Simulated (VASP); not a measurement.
AlRh:

```
Al Rh
1.0
     2.97732    0.00000    0.00000
     0.00000    2.97732    0.00000
     0.00000    0.00000    2.97732
Al Rh
1 1
Cartesian
  0.0000 0.0000 0.0000
  1.4887 1.4887 1.4887
```

| Quantity | Value |
| --- | --- |
| Program | VASP 6.6.1 |
| Task | relaxation of cell and atoms |
| Functional | LDA |
| Potentials or basis | VASP PAW LDA potentials, release 64 (Al, Rh_pv) |
| Cutoff | 500 eV |
| k mesh | 9 × 9 × 9 |
| Occupations | gaussian, width 0.1 eV |
| Spin | no spin polarisation |

At the start: pressure -5.6 GPa; volume 13.20 Å³/atom.

Problem. How do energy, volume and symmetry change on relaxing?

Solution. Over 3 steps the energy falls by 6.2 meV/atom and the volume is 12.85 Å³/atom (-2.6 %); space group Pm-3m (No. 221, to 0.1 Å) before and after.

Step by step:
```
step  energy change (eV)  largest force (eV/Å)  pressure (GPa)  volume (Å³)
   1              0.0000                0.0000           -5.63        26.39
   2              0.0196                0.0000           10.22        24.66
   3             -0.0124                0.0000           -0.07        25.71
```

Final structure:
```
Al Rh
1.0
     2.95141    0.00000    0.00000
     0.00000    2.95141    0.00000
     0.00000    0.00000    2.95141
Al Rh
1 1
Direct
  0.00000 0.00000 0.00000
  0.50000 0.50000 0.50000
```

Run time: the LDA cell relaxation behind this (2 atoms in its input) took 19 s of wall time on one MPI rank of Intel Xeon (Emerald Rapids). Command: `mpirun -np 1 vasp_std > vasp.out`. The host was shared, so the time is rough.
